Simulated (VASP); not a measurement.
Write the native input for VASP 6.6.1 that does the following.

```yaml
Task: single point
Functional: PBE
Potentials_or_basis: VASP PAW PBE potentials, release 64 (Pb_d, S)
Cutoff: 520 eV
k_mesh: 4 × 4 × 4
Occupations: gaussian, width 0.1 eV
Spin: no spin polarisation
Dipole_correction: no
Further_INCAR_settings: ALGO = Normal; EDIFF = 1e-07; NBANDS = 31
```

The structure of PbS5 lies in POSCAR:

```
PbS5
1.0
    0.0000000000      5.4391996700      5.4391996700
    5.4391996700      0.0000000000      5.4391996700
    5.4391996700      5.4391996700      0.0000000000
Pb S
1 5
Direct
    0.5000000000      0.5000000000      0.5000000000
    0.3866994700      0.3866994700      0.3866994700
    0.3866994700      0.3866994700      0.8399016000
    0.3866994700      0.8399016000      0.3866994700
    0.8399016000      0.3866994700      0.3866994700
    0.7500000000      0.7500000000      0.7500000000
```

The cell was generated, and may not be a known phase.

These files were run (other wordings do the same):

INCAR

```
PREC = Accurate
ENCUT = 520
EDIFF = 1E-7
ISMEAR = 0
SIGMA = 0.1
LREAL = False
LASPH = True
NELM = 100
ALGO = Normal
ISIF = 2
LWAVE = False
LCHARG = False
GGA = PE
NBANDS = 31
```

KPOINTS

```
regular mesh
0
Gamma
  4 4 4
```

Potentials or basis: VASP PAW PBE potentials, release 64 (Pb_d, S).

Run with:

```sh
$ cat potpaw_PBE.64/Pb_d/POTCAR potpaw_PBE.64/S/POTCAR > POTCAR
$ mpirun -np 1 vasp_std > vasp.out
```

Results of the run:

- Pressure: 8.9 GPa
- Largest force: 7.222 eV/Å
- Band gap on the k mesh: zero (bands 22 and 23 overlap by 0.04 eV)

Caveat: the cell stands under pressure; semilocal functionals underestimate gaps, and a narrow one can read as zero; spin-orbit coupling is left out, which moves the levels of the heavy elements; forces of over 1 eV/Å act on the atoms, so gaps and moduli don't describe the material at rest.

Wall time 2.7 min on 1 thread of Intel(R) Xeon(R) 6975P-C (Granite Rapids), with other jobs on the host, peak memory 0.51 GiB.
